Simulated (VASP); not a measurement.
Crystal: MoN2 (CdI2 type).

```xyz
3
Lattice="2.8878 0.0000 0.0000 -1.4439 2.5009 0.0000 0.0000 0.0000 4.6205" Properties=species:S:1:pos:R:3 pbc="T T T"
Mo    0.0000    0.0000    0.0000
N     0.0000    1.6673    1.1551
N     1.4439    0.8336    3.4654
```

| Quantity | Value |
| --- | --- |
| Program | VASP 6.6.1 |
| Task | relaxation of cell and atoms |
| Functional | PBE |
| Potentials or basis | VASP PAW PBE potentials, release 64 (Mo_sv, N) |
| Cutoff | 600 eV |
| k mesh | 14 × 14 × 8 |
| Occupations | fermi-dirac, width 0.03 eV |
| Spin | no spin polarisation |

At the start: pressure 7.8 GPa; volume 11.12 Å³/atom.

Problem. How do energy, volume and symmetry change on relaxing?

Solution. Over 37 steps the energy falls by 85.9 meV/atom and the volume is 13.60 Å³/atom (+22.2 %); space group P-3m1 (No. 164, to 0.1 Å) before and after.

Step by step:
```tsv
step	energy change (eV)	largest force (eV/Å)	pressure (GPa)	volume (Å³)
1	0.0000	0.9885	7.82	33.37
2	-0.1293	0.9905	-9.41	36.00
3	-0.1496	1.0147	-5.26	35.25
4	-0.1477	0.7439	8.92	34.40
5	-0.1880	0.1891	1.35	34.83
6	-0.1881	0.1711	1.49	34.82
7	-0.2010	0.1273	1.28	35.21
8	-0.2279	0.0100	1.11	36.37
9	-0.2456	0.3422	1.99	38.71
10	-0.2482	0.2599	-3.41	39.93
11	-0.2521	0.0010	-1.12	39.39
12	-0.2553	0.0716	-0.15	39.42
13	-0.2554	0.0754	-0.12	39.42
14	-0.2555	0.0012	0.53	39.37
15	-0.2555	0.0188	0.37	39.38
16	-0.2557	0.0106	0.32	39.46
17	-0.2557	0.0194	-0.17	39.68
18	-0.2558	0.0070	-0.01	39.58
19	-0.2560	0.0054	-0.02	39.65
20	-0.2565	0.0017	-0.11	39.87
21	-0.2572	0.0039	-0.25	40.29
22	-0.2574	0.0067	-0.47	41.15
23	-0.2571	0.0780	0.78	41.13
24	-0.2575	0.0221	-0.09	41.14
25	-0.2575	0.0203	-0.11	41.14
26	-0.2575	0.0069	-0.28	41.15
27	-0.2575	0.0179	-0.11	41.14
28	-0.2575	0.0183	-0.11	41.14
29	-0.2576	0.0093	-0.06	41.10
30	-0.2576	0.0010	-0.01	41.06
31	-0.2576	0.0009	-0.01	41.03
32	-0.2576	0.0054	0.04	40.96
33	-0.2577	0.0151	0.12	40.80
34	-0.2577	0.0097	0.05	40.80
35	-0.2577	0.0002	-0.07	40.78
36	-0.2577	0.0004	-0.06	40.78
37	-0.2577	0.0046	0.01	40.79
```

Final structure:
```
CELL_PARAMETERS angstrom
2.99342 0.00000 0.00000
-1.49671 2.59238 0.00000
0.00000 0.00000 5.25640
ATOMIC_POSITIONS crystal
Mo 0.00000 0.00000 0.00000
N 0.33333 0.66667 0.20051
N 0.66667 0.33333 0.79949
```

Caveat: the volume moved by over 15 % at a fixed basis, so the end points are rough; this functional lacks dispersion, which binds layers or chains, so the pressure and a relaxed spacing across them are unreliable.

The PBE cell relaxation behind this (3 atoms in its input) needed 11 min (wall time) on one MPI rank of Intel Xeon 6975P-C (Granite Rapids). The command was `mpirun -np 1 vasp_std > vasp.out`. The host was shared with other jobs.
